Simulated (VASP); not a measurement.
# In: single point with PBEsol

In:

```
CELL_PARAMETERS angstrom
3.36747 0.00000 0.00000
-1.68374 2.91632 0.00000
0.00000 0.00000 5.26192
ATOMIC_POSITIONS crystal
In 0.33333 0.66667 0.25000
In 0.66667 0.33333 0.75000
```

This isn't the form of In at room conditions, which is tetragonal.

```yaml
Program: VASP 6.6.1
Task: single point
Functional: PBEsol
Potentials_or_basis: VASP PAW PBE potentials, release 64 (In_d)
Cutoff: 500 eV
k_mesh: 6 × 6 × 3
Occupations: fermi-dirac, width 0.1 eV
Spin: no spin polarisation
Dipole_correction: no
Further_INCAR_settings: ALGO = Normal; EDIFF = 1e-06; NBANDS = 20
```

```json
{
 "Pressure": "0.0 GPa",
 "Band gap on the k mesh": "zero (bands 13 and 14 overlap by 3.21 eV)"
}
```

Levels at points of the mesh, in eV from the Fermi level:
```
           k point  band 11  band 12  band 13  band 14  band 15  band 16
(0.00, 0.00, 0.00)    -9.68    -3.88    -3.32     7.80     7.80     9.78
(0.50, 0.00, 0.00)    -5.15    -4.38     0.49     0.74     0.88     3.00
```

It took 24 s on 1 thread of Intel(R) Xeon(R) Processor (Emerald Rapids), with other jobs on the host, peak memory 0.17 GiB.

Caveat: the k points lie up to 0.40 Å⁻¹ apart, too coarse for converged energies and pressures of a metal; the PAW data sets were made with another functional, which shifts forces and pressure a little; spin-orbit coupling is left out, which moves the levels of the heavy elements.
